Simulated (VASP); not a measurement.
# TaS2 (v_r1.a) in VASP: single point with PBEsol+D3(BJ)

Aim: the single point of TaS2 (v_r1.a) with PBEsol+D3(BJ).

Program: VASP 6.6.1. These are calculated values, not measurements. Logs are shortened: lines on timing, memory, paths and dates and some standing lists are left out, and cuts for length are marked.

## 1. The cell of the first run

The cell holds a slab with vacuum, 3 atoms: a = 3.228 Å, b = 3.228 Å, c = 24.520 Å, α = 90.00°, β = 90.00°, γ = 120.00°.

## 2. Single point, PBEsol+D3(BJ)

The input, INCAR:

```
PREC     = Accurate       # precision mode
ENCUT    = 400            # plane-wave cutoff, eV
EDIFF    = 1E-6           # SCF threshold, eV
ISMEAR   = 0              # smearing method
SIGMA    = 0.04           # smearing width, eV
LREAL    = F              # projectors in reciprocal space
LASPH    = T              # aspherical terms in the spheres
NELM     = 120            # most SCF steps
ALGO     = Normal         # electronic algorithm
ISIF     = 2              # what is computed and relaxed
LWAVE    = F              # write WAVECAR
LCHARG   = F              # write CHGCAR
LDIPOL   = T            
IDIPOL   = 3            
DIPOL    = 0.5 0.5 0.380
GGA      = PS             # functional
IVDW     = 12             # dispersion correction
NBANDS   = 18             # bands
GGA_COMPAT= F            
NELMDL   = -8
```

The input, KPOINTS:

```
regular mesh
0
Gamma
  12 12 1
```

The input, POSCAR:

```
TaS2
1.0
    3.2277828047      0.0000000000      0.0000000000
   -1.6138914023      2.7953419068      0.0000000000
    0.0000000000      0.0000000000     24.5200000000
S Ta
2 1
Direct
    0.6666666667      0.3333333333      0.3160428051
    0.6666666667      0.3333333333      0.4446196607
    0.3333333333      0.6666666667      0.3804580309
```

Potentials or basis: VASP PAW PBE potentials, release 64 (S, Ta_pv).

Run with:

```console
$ cat potpaw_PBE.64/S/POTCAR potpaw_PBE.64/Ta_pv/POTCAR > POTCAR
$ mpirun -np 1 vasp_std > vasp.out
```

OUTCAR:

```text
PREC = Accurate
   ENCUT = 400
   EDIFF = 1E-6
   ISMEAR = 0
   LREAL = F
   LASPH = T
   NELM = 120
   ISIF = 2
   GGA = PS
   IVDW = 12
   NELMDL = -8
 IVDW          = 12

 ion  position               nearest neighbor table
   1  0.667  0.333  0.316-   3 2.44   3 2.44   3 2.44
   2  0.667  0.333  0.445-   3 2.44   3 2.44   3 2.44
   3  0.333  0.667  0.380-   2 2.44   2 2.44   2 2.44   1 2.44   1 2.44   1 2.44

  LATTYP: Found a hexagonal cell.
 ALAT       =     3.2277828047
 C/A-ratio  =     7.5965458284

  Lattice vectors:

 A1 = (   3.2277828047,   0.0000000000,   0.0000000000)
 A2 = (  -1.6138914023,   2.7953419068,   0.0000000000)
 A3 = (   0.0000000000,   0.0000000000,  24.5200000000)

Analysis of symmetry for initial positions (statically):
=====================================================================
 Subroutine PRICEL returns:
 Original cell was already a primitive cell.

 Routine SETGRP: Setting up the symmetry group for a
 hexagonal supercell.

 Subroutine GETGRP returns: Found  6 space group operations
 (whereof  6 operations were pure point group operations)
 out of a pool of 24 trial point group operations.

The static configuration has the point symmetry C_3v.

Analysis of symmetry for dynamics (positions and initial velocities):
=====================================================================
 Subroutine PRICEL returns:
 Original cell was already a primitive cell.

 Routine SETGRP: Setting up the symmetry group for a
 hexagonal supercell.

 Subroutine GETGRP returns: Found  6 space group operations
 (whereof  6 operations were pure point group operations)
 out of a pool of 24 trial point group operations.

The dynamic configuration has the point symmetry C_3v.

 Subroutine INISYM returns: Found  6 space group operations
 (whereof  6 operations are pure point group operations),
 and found     1 'primitive' translations

----------------------------------------------------------------------------------------

                                     Primitive cell

  volume of cell :     221.2380

  direct lattice vectors                    reciprocal lattice vectors
     3.227782805  0.000000000  0.000000000     0.309810189  0.178868996  0.000000000
    -1.613891402  2.795341907  0.000000000     0.000000000  0.357737992  0.000000000
     0.000000000  0.000000000 24.520000000     0.000000000  0.000000000  0.040783034

  length of vectors
     3.227782805  3.227782805 24.520000000     0.357737992  0.357737992  0.040783034

  position of ions in fractional coordinates (direct lattice)
     0.666666667  0.333333333  0.316042805
     0.666666667  0.333333333  0.444619661
     0.333333333  0.666666667  0.380458031

  ion indices of the primitive-cell ions
   primitive index   ion index
                 1           1
                 2           2
                 3           3

----------------------------------------------------------------------------------------

 KPOINTS: regular mesh

Automatic generation of k-mesh.
 Grid dimensions read from file:
 generate k-points for:   12   12    1

 Generating k-lattice:

  Cartesian coordinates                     Fractional coordinates (reciprocal lattice)
     0.025817516  0.014905750  0.000000000     0.083333333 -0.000000000  0.000000000
     0.000000000  0.029811499  0.000000000     0.000000000  0.083333333  0.000000000
     0.000000000  0.000000000  0.040783034     0.000000000  0.000000000  1.000000000

  Length of vectors
     0.029811499  0.029811499  0.040783034

  Shift w.r.t. Gamma in fractional coordinates (k-lattice)
     0.000000000  0.000000000  0.000000000

 Subroutine IBZKPT returns following result:
 ===========================================

 Found     19 irreducible k-points:

 Following reciprocal coordinates:
            Coordinates               Weight
  0.000000  0.000000  0.000000      1.000000
  0.083333  0.000000  0.000000      6.000000
  0.166667  0.000000  0.000000      6.000000
  0.250000 -0.000000  0.000000      6.000000
  0.333333 -0.000000  0.000000      6.000000
  0.416667  0.000000  0.000000      6.000000
[... 11 lines left out ...]
  0.333333  0.250000  0.000000     12.000000
  0.333333  0.333333  0.000000      2.000000
   k-points           NKPTS =     19   k-points in BZ     NKDIM =     19   number of bands    NBANDS=     18
   number of dos      NEDOS =    301   number of ions     NIONS =      3
   total plane-waves  NPLWV =  92160
   dimension x,y,z NGX =    24 NGY =   24 NGZ =  160
   dimension x,y,z NGXF=    48 NGYF=   48 NGZF=  320
   ions per type =               2   1
   NGX,Y,Z   is equivalent  to a cutoff of  12.36, 12.36, 10.85 a.u.
   NGXF,Y,Z  is equivalent  to a cutoff of  24.72, 24.72, 21.70 a.u.
 SYSTEM =  unknown system
   PREC   = accura    normal or accurate (medium, high low for compatibility)
   ISTART =      0    job   : 0-new  1-cont  2-samecut
   ICHARG =      2    charge: 1-file 2-atom 10-const
   ISPIN  =      1    spin polarized calculation?
   LNONCOLLINEAR =      F non collinear calculations
   LSORBIT =      F    spin-orbit coupling
   LASPH  =      T    aspherical Exc in radial PAW
   ENCUT  =  400.0 eV  29.40 Ry    5.42 a.u.   5.26  5.26 39.99*2*pi/ulx,y,z
   NELM   =    120;   NELMIN=  2; NELMDL= -8     # of ELM steps
   EDIFF  = 0.1E-05   stopping-criterion for ELM
   LREAL  =      F    real-space projection
   EDIFFG = 0.1E-04   stopping-criterion for IOM
   NSW    =      0    number of steps for IOM
   IBRION =     -1    ionic relax: 0-MD 1-quasi-New 2-CG
   NFREE  =      0    steps in history (QN), initial steepest desc. (CG)
   ISIF   =      2    stress and relaxation
   ISYM   =      2    0-nonsym 1-usesym 2-fastsym
   POTIM  = 0.5000    time-step for ionic-motion
   TEBEG  =    0.0;   TEEND  =   0.0 temperature during run
   PSTRESS=    0.0 pullay stress
   NELECT =      23.0000    total number of electrons
   NUPDOWN=      -1.0000    fix difference up-down
   EMIN   =  10.00;   EMAX   =-10.00  energy-range for DOS
   EFERMI =   0.00;   METHOD = LEGACY
   ISMEAR =     0;   SIGMA  =   0.04  broadening in eV -4-tet -1-fermi 0-gaus
   EFERMI_NEDOS =   21; number of points for ismear=-14 and -15
   IALGO  =     38    algorithm
   IMIX   =      4    mixing-type and parameters
     AMIX     =   0.40;   BMIX     =  1.00
     AMIX_MAG =   1.60;   BMIX_MAG =  1.00
  volume/ion in A,a.u.               =      73.75       497.66
  Fermi-wavevector in a.u.,A,eV,Ry     =   0.769776  1.454665  8.062196  0.592555
  Thomas-Fermi vector in A             =   1.870837
   LORBIT       =      0    0 simple, 1 ext, 2 COOP (PROOUT), +10 PAW based schemes
   GGA     = PS    functional components
   LHFCALC =     F    Hartree Fock is set to
   AEXX    =    0.0000 exact exchange contribution
   IVDW    =    12    specifies the selected vdW correction
   LEPSILON=     F    determine dielectric tensor
   LRPA    =     F    only Hartree local field effects (RPA)
 non-spin polarized calculation
 Gauss-broadening in eV      SIGMA  =   0.04
  energy-cutoff  :      400.00
  volume of cell :      221.24
 maximum number of plane-waves:      4042
 NGX is ok and might be reduce to    24
   NGX = 11   NGY = 11   NGZ = 79

 dipolmoment           0.000000      0.000000      0.000235 electrons x Angstroem

 number of electron      23.0000007 magnetization

 dipolmoment           0.000000      0.000000     -0.000749 electrons x Angstroem

 Free energy of the ion-electron system (eV)
  ---------------------------------------------------
  ext. energy  EPLUGINS =         0.00000000
  ---------------------------------------------------
  free energy    TOTEN  =       -24.54928158 eV

  energy without entropy =      -24.54723142  energy(sigma->0) =      -24.54825650

 E-fermi :  -3.2080     XC(G=0):  -3.0955

 val. band max:       -3.2366614736   @ k =   0.1667   0.1667   0.0000
 cond. band min:      -3.0688406711   @ k =   0.3333   0.1667   0.0000
 fundamental gap:      0.1678208025
 Fermi energy:        -3.2079776592

 k-point     1 :       0.0000    0.0000    0.0000
  band No.  band energies     occupation
      1     -37.4222      2.00000
      2     -37.2265      2.00000
      3     -37.2265      2.00000
      4     -17.4133      2.00000
      5     -15.7790      2.00000
      6      -9.0360      2.00000
[... 10 lines left out ...]
     17       1.9585      0.00000
     18       2.4880      0.00000

 k-point     2 :       0.0833    0.0000    0.0000
  band No.  band energies     occupation
      1     -37.4166      2.00000
      2     -37.2559      2.00000
      3     -37.2331      2.00000
      4     -17.3000      2.00000
      5     -15.7433      2.00000
      6      -8.8997      2.00000
[... 10 lines left out ...]
     17       2.3621      0.00000
     18       2.6252      0.00000

 k-point     3 :       0.1667    0.0000    0.0000
  band No.  band energies     occupation
      1     -37.4012      2.00000
      2     -37.3353      2.00000
      3     -37.2512      2.00000
      4     -16.9790      2.00000
      5     -15.6418      2.00000
      6      -8.5309      2.00000
[... 10 lines left out ...]
     17       2.9178      0.00000
     18       3.0181      0.00000

 k-point     4 :       0.2500   -0.0000    0.0000
  band No.  band energies     occupation
      1     -37.4419      2.00000
      2     -37.3802      2.00000
      3     -37.2757      2.00000
      4     -16.5065      2.00000
      5     -15.4935      2.00000
      6      -8.1462      2.00000
[... 270 lines left out ...]
      4     -15.3880      2.00000
      5     -15.1265      2.00000
      6      -8.3518      2.00000
[... 10 lines left out ...]
     17       4.1986      0.00000
     18       5.1627      0.00000

 k-point    18 :       0.3333    0.2500    0.0000
  band No.  band energies     occupation
      1     -37.5765      2.00000
      2     -37.4477      2.00000
      3     -37.3301      2.00000
      4     -15.1486      2.00000
      5     -15.0422      2.00000
      6      -8.3193      2.00000
[... 10 lines left out ...]
     17       3.7294      0.00000
     18       5.0341      0.00000

 k-point    19 :       0.3333    0.3333    0.0000
  band No.  band energies     occupation
      1     -37.5445      2.00000
      2     -37.4975      2.00000
      3     -37.3272      2.00000
      4     -15.0622      2.00000
      5     -15.0051      2.00000
      6      -8.3819      2.00000
[... 10 lines left out ...]
     17       3.9932      0.00000
     18       4.4588      0.00000

------------------------ aborting loop because EDIFF is reached ----------------------------------------

 vacuum level on the upper side and lower side of the slab       (xc-potential included)        -0.016        -0.001

 Edisp (eV)   -0.73670

 E8    (eV) :    -0.5015

  FORCE on cell =-STRESS in cart. coord.  units (eV):
  Direction    XX          YY          ZZ          XY          YZ          ZX
  --------------------------------------------------------------------------------------
  -------------------------------------------------------------------------------------
  Total       1.49369     1.49369     0.11387     0.00000    -0.00000     0.00000
  in kB      10.81714    10.81714     0.82463     0.00000    -0.00000     0.00000
  external pressure =        7.49 kB  Pullay stress =        0.00 kB

 VOLUME and BASIS-vectors are now :
 -----------------------------------------------------------------------------
  energy-cutoff  :      400.00
  volume of cell :      221.24
      direct lattice vectors                 reciprocal lattice vectors
     3.227782805  0.000000000  0.000000000     0.309810189  0.178868996  0.000000000
    -1.613891402  2.795341907  0.000000000     0.000000000  0.357737992  0.000000000
     0.000000000  0.000000000 24.520000000     0.000000000  0.000000000  0.040783034

 POSITION                                       TOTAL-FORCE (eV/Angst)
 -----------------------------------------------------------------------------------
      1.61389      0.93178      7.74937         0.000000     -0.000000     -0.004692
      1.61389      0.93178     10.90207         0.000000     -0.000000      0.084620
     -0.00000      1.86356      9.32883        -0.000000      0.000000     -0.079928
 -----------------------------------------------------------------------------------
    total drift:                               -0.000000      0.000000      0.000040

  FREE ENERGIE OF THE ION-ELECTRON SYSTEM (eV)
  ---------------------------------------------------
  free  energy   TOTEN  =       -25.2859796819 eV

  energy  without entropy=      -25.2839295196  energy(sigma->0) =      -25.28495460

 vacuum level on the upper side and lower side of the slab         2.649         2.668
```

Run time: 100 s. Hardware: 1 thread of AMD EPYC 7R13 (Zen 3), shared host; peak memory 0.26 GiB.

Results:

- Free energy: -25.2860 eV
- Largest force: 0.085 eV/Å
- Dispersion energy per atom: -0.246 eV

Forces in eV/Å, atoms in the order of the input:
```
S    0.000  0.000 -0.005
S    0.000  0.000  0.085
Ta   0.000  0.000 -0.080
```

Levels at points of the mesh, in eV from the Fermi level:
| k point | band 9 | band 10 | band 11 | band 12 | band 13 | band 14 |
| --- | --- | --- | --- | --- | --- | --- |
| (0.00, 0.00, 0.00) | -1.70 | -0.98 | -0.98 | 0.87 | 3.63 | 3.63 |
| (0.50, 0.00, 0.00) | -2.78 | -1.66 | -0.91 | -0.26 | 4.20 | 4.48 |

Caveat: the PAW data sets were made with another functional, which shifts forces and pressure a little; spin-orbit coupling is left out, which moves the levels of the heavy elements.
